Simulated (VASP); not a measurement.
# PbBr2F2: single point with PBE

Crystal: PbBr2F2.

```
Pb Br F
1.0
     4.20738   -0.01462   -0.03211
    -0.01462    4.21213    0.00577
    -0.05831    0.01048    7.50130
Pb Br F
1 2 2
Direct
  0.48942 0.01125 0.82051
  0.97814 0.51357 0.59792
  0.56822 0.89905 0.34033
  0.47666 0.54095 0.93276
  0.99574 0.97152 0.95569
```

| Property | Result |
| --- | --- |
| Program | VASP 6.6.1 |
| Task | single point |
| Functional | PBE |
| Potentials or basis | VASP PAW PBE potentials, release 64 (Pb_d, Br, F) |
| Cutoff | 520 eV |
| k mesh | 4 × 4 × 2 |
| Occupations | fermi-dirac, width 0.1 eV |
| Spin | no spin polarisation |
| Dipole correction | no |
| Further INCAR settings | ALGO = Normal; EDIFF = 1e-06; NBANDS = 29 |

| Item | Value |
| --- | --- |
| Pressure | -0.3 GPa |
| Largest force | 0.941 eV/Å |
| Band gap on the k mesh | zero (bands 21 and 22 overlap by 0.06 eV) |

Forces on the atoms (eV/Å):
```
Pb   0.009  0.648  0.043
Br  -0.346  0.309 -0.733
Br   0.468 -0.474  0.532
F    0.015 -0.878  0.338
F   -0.146  0.395 -0.180
```

Stress tensor (GPa, compression positive):
```
-1.75  1.33 -1.77
 1.33  1.06  1.18
-1.77  1.18 -0.26
```

Levels at points of the mesh, in eV from the Fermi level:
| k point | band 17 | band 18 | band 19 | band 20 | band 21 | band 22 | band 23 | band 24 | band 25 | band 26 |
| --- | --- | --- | --- | --- | --- | --- | --- | --- | --- | --- |
| (0.00, 0.00, 0.00) | -1.32 | -1.17 | -1.01 | -0.64 | -0.22 | 0.10 | 4.44 | 7.36 | 7.45 | 7.77 |
| (0.50, 0.00, 0.00) | -1.57 | -0.91 | -0.51 | -0.38 | -0.18 | 0.14 | 5.33 | 5.79 | 7.17 | 8.47 |
| (0.00, 0.50, 0.00) | -1.68 | -1.00 | -0.51 | -0.36 | -0.13 | 0.26 | 5.59 | 5.83 | 6.63 | 8.45 |
| (0.50, 0.50, 0.00) | -1.55 | -1.16 | -1.13 | -0.35 | -0.22 | 0.05 | 5.65 | 5.74 | 6.87 | 8.63 |
| (0.00, 0.00, 0.50) | -1.49 | -1.21 | -0.96 | -0.34 | -0.18 | 0.22 | 3.80 | 7.44 | 7.77 | 7.92 |
| (0.50, 0.00, 0.50) | -1.53 | -0.97 | -0.53 | -0.26 | -0.05 | 0.14 | 5.19 | 5.43 | 7.18 | 8.85 |
| (0.00, 0.50, 0.50) | -1.64 | -1.01 | -0.42 | -0.24 | -0.09 | 0.19 | 5.26 | 5.76 | 6.62 | 8.76 |
| (0.50, 0.50, 0.50) | -1.38 | -1.16 | -1.07 | -0.55 | -0.37 | -0.11 | 5.53 | 5.84 | 6.59 | 8.67 |

Run time: 45 s on 1 thread of Intel Xeon 8481C, with other jobs on the host, peak memory 0.27 GiB.

Caveat: the k points lie up to 0.42 Å⁻¹ apart; spin-orbit coupling is left out, which moves the levels of the heavy elements.
